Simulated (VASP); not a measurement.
# LaBeAsO (P4/nmm) in VASP: relaxation of cell and atoms with r2SCAN

Aim: the relaxation of cell and atoms of LaBeAsO with r2SCAN.

All numbers are computed with VASP 6.6.1; they aren't measurements. Logs are shortened: lines on timing, memory, paths and dates and some standing lists are left out, and cuts for length are marked.

**1. The cell of the first run**

It takes space group P4/nmm (No. 129, tetragonal). The conventional cell has a = 3.939 Å, b = 3.939 Å, c = 8.759 Å, α = 90.00°, β = 90.00°, γ = 90.00°. La (site symmetry 4mm) has 4 O at 2.30 Å within 3.0 Å. Within 3.2 Å of Be (site symmetry -4m2) lie 4 As at 2.43 Å and 4 Be at 2.79 Å. As (site symmetry 4mm) has 4 Be at 2.43 Å and 4 La at 3.29 Å within 3.3 Å. Within 3.0 Å of O (site symmetry -4m2) lie 4 La at 2.30 Å and 4 O at 2.79 Å.

**2. Relaxation of cell and atoms, r2SCAN**

The input, POSCAR:

```
LaBeAsO
1.0
    3.9388350000      0.0000000000      0.0000000000
    0.0000000000      3.9388350000      0.0000000000
    0.0000000000      0.0000000000      8.7586730000
La Be As O
2 2 2 2
Direct
    0.2500000000      0.2500000000      0.1365000000
    0.7500000000      0.7500000000      0.8635000000
    0.7500000000      0.2500000000      0.5000000000
    0.2500000000      0.7500000000      0.5000000000
    0.2500000000      0.2500000000      0.6625000000
    0.7500000000      0.7500000000      0.3375000000
    0.7500000000      0.2500000000      0.0000000000
    0.2500000000      0.7500000000      0.0000000000
```

The input, INCAR.step1:

```
ALGO = Normal
EDIFF = 1E-4
ENCUT = 600
GGA = PE
ISMEAR = 0
LASPH = True
LCHARG = False
LREAL = False
LWAVE = True
NELM = 60
PREC = Accurate
SIGMA = 0.1
```

The input, INCAR.step2:

```
ALGO = Normal
EDIFF = 1E-6
EDIFFG = -0.05
ENCUT = 600
IBRION = 2
ISIF = 3
ISMEAR = 0
ISTART = 1
LASPH = True
LCHARG = False
LMIXTAU = True
LREAL = False
LWAVE = False
METAGGA = R2SCAN
NELM = 60
NSW = 60
PREC = Accurate
SIGMA = 0.1
```

The input, KPOINTS:

```
k-points
0
Gamma
  5 5 2
```

Potentials or basis: VASP PAW PBE potentials, release 64 (La, Be, As, O).

Command:

```
$ cat potpaw_PBE.64/La/POTCAR potpaw_PBE.64/Be/POTCAR potpaw_PBE.64/As/POTCAR potpaw_PBE.64/O/POTCAR > POTCAR
$ cp INCAR.step1 INCAR
$ mpirun -np 1 vasp_std > vasp.out
$ cp INCAR.step2 INCAR
$ mpirun -np 1 vasp_std > vasp.out
```

OUTCAR:

```text
EDIFF = 1E-6
   EDIFFG = -0.05
   ENCUT = 600
   IBRION = 2
   ISIF = 3
   ISMEAR = 0
   ISTART = 1
   LASPH = True
   LREAL = False
   METAGGA = R2SCAN
   NELM = 60
   NSW = 60
   PREC = Accurate

 ion  position               nearest neighbor table
   1  0.250  0.250  0.136-   7 2.30   8 2.30   8 2.30   7 2.30   6 3.29   6 3.29   6 3.29   6 3.29
                             2 3.67   2 3.67   2 3.67   2 3.67
   2  0.750  0.750  0.864-   7 2.30   8 2.30   7 2.30   8 2.30   5 3.29   5 3.29   5 3.29   5 3.29
                             1 3.67   1 3.67   1 3.67   1 3.67
   3  0.750  0.250  0.500-   5 2.43   6 2.43   6 2.43   5 2.43
   4  0.250  0.750  0.500-   5 2.43   6 2.43   5 2.43   6 2.43
   5  0.250  0.250  0.663-   3 2.43   4 2.43   4 2.43   3 2.43   2 3.29   2 3.29   2 3.29   2 3.29

   6  0.750  0.750  0.337-   3 2.43   4 2.43   3 2.43   4 2.43   1 3.29   1 3.29   1 3.29   1 3.29

   7  0.750  0.250  0.000-   1 2.30   2 2.30   2 2.30   1 2.30
   8  0.250  0.750  0.000-   1 2.30   2 2.30   1 2.30   2 2.30

  LATTYP: Found a simple tetragonal cell.
 ALAT       =     3.9388350000
 C/A-ratio  =     2.2236709585

  Lattice vectors:

 A1 = (   3.9388350000,   0.0000000000,   0.0000000000)
 A2 = (   0.0000000000,   3.9388350000,   0.0000000000)
 A3 = (   0.0000000000,   0.0000000000,   8.7586730000)

Analysis of symmetry for initial positions (statically):
=====================================================================
 Subroutine PRICEL returns:
 Original cell was already a primitive cell.

 Routine SETGRP: Setting up the symmetry group for a
 simple tetragonal supercell.

 Subroutine GETGRP returns: Found 16 space group operations
 (whereof  4 operations were pure point group operations)
 out of a pool of 16 trial point group operations.

The static configuration has the point symmetry C_2h.
 The point group associated with its full space group is D_4h.

Analysis of symmetry for dynamics (positions and initial velocities):
=====================================================================
 Subroutine PRICEL returns:
 Original cell was already a primitive cell.

 Routine SETGRP: Setting up the symmetry group for a
 simple tetragonal supercell.

 Subroutine GETGRP returns: Found 16 space group operations
 (whereof  4 operations were pure point group operations)
 out of a pool of 16 trial point group operations.

The dynamic configuration has the point symmetry C_2h.
 The point group associated with its full space group is D_4h.

 Subroutine INISYM returns: Found 16 space group operations
 (whereof  4 operations are pure point group operations),
[... 85 lines left out ...]
 SYSTEM =  unknown system
   PREC   = accura    normal or accurate (medium, high low for compatibility)
   ISTART =      1    job   : 0-new  1-cont  2-samecut
   ICHARG =      0    charge: 1-file 2-atom 10-const
   ISPIN  =      1    spin polarized calculation?
   LNONCOLLINEAR =      F non collinear calculations
   LSORBIT =      F    spin-orbit coupling
   LASPH  =      T    aspherical Exc in radial PAW
   ENCUT  =  600.0 eV  44.10 Ry    6.64 a.u.   7.87  7.87 17.49*2*pi/ulx,y,z
   NELM   =     60;   NELMIN=  2; NELMDL=  0     # of ELM steps
   EDIFF  = 0.1E-05   stopping-criterion for ELM
   LREAL  =      F    real-space projection
   EDIFFG = -.5E-01   stopping-criterion for IOM
   NSW    =     60    number of steps for IOM
   IBRION =      2    ionic relax: 0-MD 1-quasi-New 2-CG
   NFREE  =      1    steps in history (QN), initial steepest desc. (CG)
   ISIF   =      3    stress and relaxation
   ISYM   =      2    0-nonsym 1-usesym 2-fastsym
   POTIM  = 0.5000    time-step for ionic-motion
   TEBEG  =    0.0;   TEEND  =   0.0 temperature during run
   PSTRESS=    0.0 pullay stress
   NELECT =      48.0000    total number of electrons
   NUPDOWN=      -1.0000    fix difference up-down
   EMIN   =  10.00;   EMAX   =-10.00  energy-range for DOS
   EFERMI =   0.00;   METHOD = LEGACY
   ISMEAR =     0;   SIGMA  =   0.10  broadening in eV -4-tet -1-fermi 0-gaus
   EFERMI_NEDOS =   21; number of points for ismear=-14 and -15
   IALGO  =     38    algorithm
   IMIX   =      4    mixing-type and parameters
     AMIX     =   0.40;   BMIX     =  1.00
     AMIX_MAG =   1.60;   BMIX_MAG =  1.00
  volume/ion in A,a.u.               =      16.99       114.63
  Fermi-wavevector in a.u.,A,eV,Ry     =   1.157259  2.186903 18.221585  1.339249
  Thomas-Fermi vector in A             =   2.293872
   LORBIT       =      0    0 simple, 1 ext, 2 COOP (PROOUT), +10 PAW based schemes
   METAGGA = R2SCAN    functional components
   LHFCALC =     F    Hartree Fock is set to
   AEXX    =    0.0000 exact exchange contribution
   IVDW    =     0    specifies the selected vdW correction
   LEPSILON=     F    determine dielectric tensor
   LRPA    =     F    only Hartree local field effects (RPA)
 conjugate gradient relaxation of ions
 non-spin polarized calculation
 Gauss-broadening in eV      SIGMA  =   0.10
  energy-cutoff  :      600.00
  volume of cell :      135.89
 maximum number of plane-waves:      4551
 NGX is ok and might be reduce to    32

--------------------------------------- Ionic step        1  -------------------------------------------

 number of electron      47.9999990 magnetization

 Free energy of the ion-electron system (eV)
  ---------------------------------------------------
  ext. energy  EPLUGINS =         0.00000000
  ---------------------------------------------------
  free energy    TOTEN  =      -125.79318196 eV

  energy without entropy =     -125.79318196  energy(sigma->0) =     -125.79318196

------------------------ aborting loop because EDIFF is reached ----------------------------------------

  FORCE on cell =-STRESS in cart. coord.  units (eV):
  Direction    XX          YY          ZZ          XY          YZ          ZX
  --------------------------------------------------------------------------------------
  -------------------------------------------------------------------------------------
  Total        3.7232810      3.7232810      2.6265330      0.0000000      0.0000000     -0.0000000
  in kB       43.8997968     43.8997968     30.9684567      0.0000000      0.0000000     -0.0000000
  external PRESSURE =      39.5893501 kB  Pullay stress =       0.0000000 kB
[... 323 lines left out ...]
--------------------------------------- Ionic step        9  -------------------------------------------

 number of electron      47.9999998 magnetization

 Free energy of the ion-electron system (eV)
  ---------------------------------------------------
  ext. energy  EPLUGINS =         0.00000000
  ---------------------------------------------------
  free energy    TOTEN  =      -126.10441857 eV

  energy without entropy =     -126.10441857  energy(sigma->0) =     -126.10441857

 E-fermi :   6.8541     XC(G=0): -10.6327

 val. band max:        6.4093777417   @ k =   0.0000   0.0000   0.0000
 cond. band min:       7.7518493013   @ k =   0.0000   0.0000   0.5000
 fundamental gap:      1.3424715595
 Fermi energy:         6.8540791846

 k-point     1 :       0.0000    0.0000    0.0000
  band No.  band energies     occupation
      1     -26.4785      2.00000
      2     -26.2370      2.00000
      3     -13.8104      2.00000
      4     -12.4235      2.00000
      5      -9.8341      2.00000
      6      -9.8341      2.00000
[... 408 lines left out ...]
  FREE ENERGIE OF THE ION-ELECTRON SYSTEM (eV)
  ---------------------------------------------------
  free  energy   TOTEN  =      -126.1044185661 eV

  energy  without entropy=     -126.1044185661  energy(sigma->0) =     -126.10441857

 reached required accuracy - stopping structural energy minimisation
```

OUTCAR.step1:

```text
EDIFF = 1E-4
   ENCUT = 600
   GGA = PE
   ISMEAR = 0
[... 621 lines left out ...]
      0.98471      0.98471      5.80262         0.000000     -0.000000     -1.148304
      2.95413      2.95413      2.95605         0.000000      0.000000      1.148304
      2.95413      0.98471      0.00000        -0.000000     -0.000000      0.000000
      0.98471      2.95413      0.00000        -0.000000      0.000000      0.000000
 -----------------------------------------------------------------------------------
    total drift:                                0.000000     -0.000000     -0.000000

  FREE ENERGIE OF THE ION-ELECTRON SYSTEM (eV)
  ---------------------------------------------------
  free  energy   TOTEN  =       -51.0933784169 eV

  energy  without entropy=      -51.0933784169  energy(sigma->0) =      -51.09337842
```

OSZICAR.step1:

```text
N       E                     dE             d eps       ncg     rms          rms(c)
DAV:   1     0.571250161468E+03    0.57125E+03   -0.20312E+04   696   0.249E+03
DAV:   2     0.123981947543E+03   -0.44727E+03   -0.43295E+03   912   0.396E+02
DAV:   3    -0.289776560801E+02   -0.15296E+03   -0.14841E+03  1201   0.225E+02
DAV:   4    -0.552114007493E+02   -0.26234E+02   -0.25728E+02  1275   0.108E+02
DAV:   5    -0.566169301013E+02   -0.14055E+01   -0.13981E+01  1144   0.251E+01    0.146E+01
DAV:   6    -0.509395729684E+02    0.56774E+01   -0.38241E+01  1112   0.379E+01    0.697E+00
DAV:   7    -0.511368627125E+02   -0.19729E+00   -0.49439E+00  1248   0.207E+01    0.382E+00
DAV:   8    -0.511091373182E+02    0.27725E-01   -0.85906E-01  1160   0.758E+00    0.120E+00
DAV:   9    -0.510912241918E+02    0.17913E-01   -0.28275E-01  1224   0.402E+00    0.289E-01
DAV:  10    -0.510924245573E+02   -0.12004E-02   -0.34690E-02  1144   0.159E+00    0.144E-01
DAV:  11    -0.510934225177E+02   -0.99796E-03   -0.91332E-03  1336   0.669E-01    0.929E-02
DAV:  12    -0.510933681919E+02    0.54326E-04   -0.20660E-03  1112   0.305E-01    0.375E-02
DAV:  13    -0.510933784169E+02   -0.10225E-04   -0.34210E-04   784   0.206E-01
   1 F= -.51093378E+02 E0= -.51093378E+02  d E =-.967884E-12
```

Run time: 55 min. Hardware: 1 thread of Oxide Virtual Turin-like, shared host; peak memory 0.3 GiB.

What came out:

```yaml
Free_energy: -126.1044 eV
Relaxed_volume: 17.46 Å³/atom
Relaxed_cell: a = 3.966 Å, b = 3.966 Å, c = 8.882 Å, α = 90.00°, β = 90.00°, γ = 90.00°
Space_group_after_relaxing_to_0.1_Å: P4/nmm (No. 129)
Energy_gained_by_relaxing: 38.9 meV/atom
Ionic_steps: 9
Pressure_after_relaxing: 0.0 GPa
Largest_force_after_relaxing: 0.049 eV/Å
Band_gap_on_the_k_mesh: 1.34 eV (least direct gap 1.38 eV)
```

Forces on the atoms (eV/Å):
```
La   0.000  0.000  0.016
La   0.000  0.000 -0.016
Be   0.000  0.000  0.000
Be   0.000  0.000  0.000
As   0.000  0.000  0.049
As   0.000  0.000 -0.049
O    0.000  0.000  0.000
O    0.000  0.000  0.000
```

Stress tensor (GPa, compression positive):
```
-0.05  0.00  0.00
 0.00 -0.05  0.00
 0.00  0.00  0.14
```

The path:
| step | energy change (eV) | largest force (eV/Å) | pressure (GPa) | volume (Å³) |
| --- | --- | --- | --- | --- |
| 1 | 0.0000 | 1.4094 | 3.96 | 135.89 |
| 2 | -0.1407 | 0.9130 | -4.51 | 144.31 |
| 3 | -0.1826 | 1.0254 | -2.02 | 141.47 |
| 4 | -0.2877 | 0.4315 | -0.60 | 139.58 |
| 5 | -0.3058 | 0.0853 | 0.39 | 138.44 |
| 6 | -0.3095 | 0.0883 | 0.00 | 139.21 |
| 7 | -0.3103 | 0.0912 | -0.31 | 139.86 |
| 8 | -0.3107 | 0.1062 | 0.28 | 139.53 |
| 9 | -0.3112 | 0.0489 | 0.01 | 139.68 |

Final structure:
```yaml
crystal:
  lattice:
    - [3.96563, 0.00000, 0.00000]
    - [0.00000, 3.96563, 0.00000]
    - [0.00000, 0.00000, 8.88171]
  atoms:
    - { symbol: La, position: [0.25000, 0.25000, 0.14263] }
    - { symbol: La, position: [0.75000, 0.75000, 0.85737] }
    - { symbol: Be, position: [0.75000, 0.25000, 0.50000] }
    - { symbol: Be, position: [0.25000, 0.75000, 0.50000] }
    - { symbol: As, position: [0.25000, 0.25000, 0.64469] }
    - { symbol: As, position: [0.75000, 0.75000, 0.35531] }
    - { symbol: O, position: [0.75000, 0.25000, 0.00000] }
    - { symbol: O, position: [0.25000, 0.75000, 0.00000] }
```

Caveat: the PAW data sets were made with another functional, which shifts forces and pressure a little; spin-orbit coupling is left out, which moves the levels of the heavy elements; the relaxation stopped at a loose force limit of 0.05 eV/Å, so its end isn't a converged minimum.
